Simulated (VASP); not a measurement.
Wanted: the native input for a VASP 6.6.1 run.

```
Task                   : single point
Functional             : PBE
Potentials or basis    : VASP PAW PBE potentials, release 64 (W_sv)
Cutoff                 : 500 eV
k mesh                 : 18 × 18 × 18
Occupations            : gaussian, width 0.1 eV
Spin                   : no spin polarisation
Dipole correction      : no
Further INCAR settings : ALGO = Normal; EDIFF = 1e-06; NBANDS = 13
```

The structure of W lies in POSCAR:

```
W
1.0
   -1.5918580581      1.5918580581      1.5918580581
    1.5918580581     -1.5918580581      1.5918580581
    1.5918580581      1.5918580581     -1.5918580581
W
1
Direct
    0.0000000000      0.0000000000      0.0000000000
```

The input as run:

INCAR

```
SYSTEM = W
PREC = Accurate ; ENCUT = 500
EDIFF = 1E-6 ; ISMEAR = 0
SIGMA = 0.1 ; LREAL = .False.
LASPH = .True. ; NELM = 120
ALGO = Normal ; ISIF = 2
LWAVE = .False. ; LCHARG = .False.
GGA = PE ; NBANDS = 13
GGA_COMPAT = .False.
```

KPOINTS

```
regular mesh
0
Gamma
  18 18 18
  0 0 0
```

Potentials or basis: VASP PAW PBE potentials, release 64 (W_sv).

Command:

```console
$ cat potpaw_PBE.64/W_sv/POTCAR > POTCAR
$ mpirun -np 1 vasp_std > vasp.out
```

Results of the run:

```yaml
Pressure: 0.4 GPa
Band_gap_on_the_k_mesh: zero (bands 7 and 8 overlap by 6.24 eV)
```

Caveat: spin-orbit coupling is left out, which moves the levels of the heavy elements.

It took 13 s on 1 thread of Intel Xeon 8481C, with other jobs on the host, peak memory 0.15 GiB.
